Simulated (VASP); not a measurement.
A run of VASP 6.6.1:

POSCAR

```
BN
1.0
    2.6037820000      0.0000000000      0.0000000000
   -1.3018910000      2.2549420000      0.0000000000
    0.0000000000      0.0000000000     15.0000000000
B N
1 1
Direct
    0.3333330000      0.6666670000      0.5000000000
    0.6666670000      0.3333330000      0.5000000000
```

The input INCAR.step1:

```
SYSTEM = BN
PREC = Accurate ; ENCUT = 580
ISMEAR = -1 ; SIGMA = 0.05
LREAL = .FALSE. ; LASPH = .TRUE.
NELM = 120 ; NBANDS = 11
GGA = PE ; ALGO = Normal
EDIFF = 1E-5 ; LWAVE = .TRUE.
LCHARG = .FALSE. ; GGA_COMPAT = .FALSE.
NELMDL = -8
```

File INCAR.step2:

```
SYSTEM = BN
PREC = Accurate ; ENCUT = 580
EDIFF = 1E-6 ; ISMEAR = -1
SIGMA = 0.05 ; LREAL = .FALSE.
LASPH = .TRUE. ; NELM = 120
ALGO = Normal ; ISIF = 2
LWAVE = .FALSE. ; LCHARG = .FALSE.
METAGGA = R2SCAN ; LMIXTAU = .TRUE.
NBANDS = 11 ; ISTART = 1
GGA_COMPAT = .FALSE.
```

Contents of KPOINTS:

```
Automatic mesh
0
G
  6 6 1
  0 0 0
```

Potentials or basis: VASP PAW PBE potentials, release 64 (B, N).

Run with:

```bash
$ cat potpaw_PBE.64/B/POTCAR potpaw_PBE.64/N/POTCAR > POTCAR
$ cp INCAR.step1 INCAR
$ mpirun -np 1 vasp_std > vasp.out
$ cp INCAR.step2 INCAR
$ mpirun -np 1 vasp_std > vasp.out
```

Hardware: 1 thread of AMD EPYC 7R43 64-Core Processor (Zen 3) (shared host).

How long does it take, and how much memory?

Wall time 50 s on 1 thread of AMD EPYC 7R43 64-Core Processor (Zen 3), with other jobs on the host, peak memory 0.18 GiB. Counts: k points 7.
